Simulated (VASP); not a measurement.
Runs of VASP 6.6.1 on Fe. The structure is cubic, space group Im-3m (No. 229). The conventional cell has a = 2.867 Å, b = 2.867 Å, c = 2.867 Å, α = 90.00°, β = 90.00°, γ = 90.00°. Fe (site symmetry m-3m) has 14 Fe at 2.48 to 2.87 Å within 3.3 Å. 

```csv
spin,fixed moment (μB),pressure (GPa),moment (μB)
"collinear, ferromagnetic start",3.51,32.2,3.51
"collinear, ferromagnetic start",3.01,(a),3.01
"collinear, zero start",0.0,-24.1,0.00
"collinear, ferromagnetic start",1.5,-16.4,1.50
```

Alike in all rows: task single point; level PBE; potentials or basis VASP PAW PBE potentials, release 64 (Fe); cell as given; k mesh 13 × 13 × 13; cutoff (eV) 600; smearing gaussian 0.05 eV.

Fill in the values left out.

(a) 13.7.

Caveats: the total moment is fixed, so each spin has its own Fermi level and the state may be an excited one (at least some runs); the cell stands under pressure (at least some runs); the cell stands under tension (at least some runs); the total moment is fixed, so each spin has its own Fermi level (at least some runs).

Run times: 4 timed runs behind this (PBE single point) needed 22 to 27 s of wall time each, on one MPI rank of Intel Xeon (Emerald Rapids) or Intel Xeon 8481C. Launch command: `mpirun -np 1 vasp_std > vasp.out`. The hosts were shared with other jobs, which can slow a run.
